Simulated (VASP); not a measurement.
Input of a VASP 6.6.1 run:

INCAR

```
SYSTEM = KCl
PREC = Accurate ; ENCUT = 520
EDIFF = 1E-6 ; ISMEAR = 0
SIGMA = 0.05 ; LREAL = .False.
LASPH = .True. ; NELM = 60
ALGO = Normal ; ISIF = 2
LWAVE = .False. ; LCHARG = .False.
GGA = PE ; NBANDS = 24
```

Contents of KPOINTS:

```
Automatic mesh
0
Gamma
  6 6 6
  0 0 0
```

The input POSCAR:

```
KCl
1.0
    0.0000000000     -3.1526229552     -3.2641059039
   -3.1526229552      0.0000000000     -3.2641059039
    3.1526229552      3.1526229552     -6.5282118077
K Cl
2 2
Direct
   -0.0626836044      0.0808071280      0.0000000000
    0.5626836044      0.4191928720      0.5000000000
    0.7500000000      0.7500000000      0.7500000000
    0.2500000000      0.2500000000      0.2500000000
```

Potentials or basis: VASP PAW PBE potentials, release 64 (K_sv, Cl).

Launch:

```console
$ cat potpaw_PBE.64/K_sv/POTCAR potpaw_PBE.64/Cl/POTCAR > POTCAR
$ mpirun -np 1 vasp_std > vasp.out
```

Q: Predict the largest force.

A: 0.507 eV/Å.

Q: What does it give for the band gap on the k mesh?

A: 5.03 eV.

Stress tensor (GPa, compression positive):
```
 1.86  0.36 -0.11
 0.36  1.22  0.00
-0.11  0.00 -0.51
```

Caveat: the cell differs from its parent crystal (atoms displaced along a vibrational mode, the cell strained). A k mesh can miss the band edges.

Run time: the PBE single point behind this (4 atoms in its input) took 3.6 min (wall time) on one MPI rank of AMD EPYC 9R14 (Zen 4). The host was shared with other jobs, which can slow a run.
